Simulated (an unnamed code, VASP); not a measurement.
**Two plane-wave programs on InO**

Contents of POSCAR:

```
InO
1.0
    3.4536140000      0.0000000000      0.0000000000
   -1.7268070000      2.9909174589      0.0000000000
    0.0000000000      0.0000000000     15.8771000000
In O
2 2
Direct
    0.6666670000      0.3333330000      0.5900210000
    0.6666670000      0.3333330000      0.4099790000
    0.0000000000      0.0000000000      0.6398670000
    0.0000000000      0.0000000000      0.3601330000
```

INCAR.step1

```
ALGO = Normal
EDIFF = 1E-5
ENCUT = 1480
GGA = PE
GGA_COMPAT = F
ISMEAR = 0
LASPH = T
LCHARG = F
LREAL = F
LWAVE = T
NBANDS = 27
NELM = 120
PREC = Accurate
SIGMA = 0.01
```

Contents of INCAR.step2:

```
ALGO = Normal
EDIFF = 1E-6
ENCUT = 1480
GGA_COMPAT = F
ISIF = 2
ISMEAR = 0
ISTART = 1
LASPH = T
LCHARG = F
LMIXTAU = T
LREAL = F
LWAVE = F
METAGGA = R2SCAN
NBANDS = 27
NELM = 120
PREC = Accurate
SIGMA = 0.01
```

The input KPOINTS:

```
k-points
0
Gamma
  6 6 1
```

Input for the unnamed code:

```yaml
crystal:
  lattice:
    - [3.453614, 0.0, 0.0]
    - [-1.7268069999999993, 2.9909174588655905, 0.0]
    - [0.0, 0.0, 15.8771]
  atoms:
    - { symbol: In, position: [0.666667, 0.333333, 0.5900210000000001] }
    - { symbol: In, position: [0.666667, 0.333333, 0.409979] }
    - { symbol: O, position: [0.0, 0.0, 0.639867] }
    - { symbol: O, position: [0.0, 0.0, 0.360133] }
basis:
  ecutwfc: 675.0
kpoints:
  mp_grid:
    grid: [6, 6, 1]
hamiltonian:
  xc: r2scan
scf:
  occupations:
    method: fixed
output:
  forces: true
  stress: true
```

Alike in both runs: task single point; functional r2SCAN; k mesh 6 × 6 × 1; no spin polarisation.

|  | VASP | unnamed code |
| --- | --- | --- |
| version | VASP 6.6.1 | unnamed code |
| potentials or method | VASP PAW PBE potentials, release 64 (In_d, O_h), cutoff 1480 eV | plane waves, PAW |
| occupations | gaussian, width 0.01 eV | fixed |
| valence electrons in the cell | 38 | 38 |

The unnamed code gave:

```
rms of the force components (eV/Å) : 0.196
```

Problem. What did VASP give for the same quantities?

Solution. rms of the force components (eV/Å): 0.160.

VASP's potentials were made for PBE, not for r2SCAN. Atom by atom the forces differ by 0.037 eV/Å (rms over components). The unnamed code's warnings: structure snapped to symmetry.
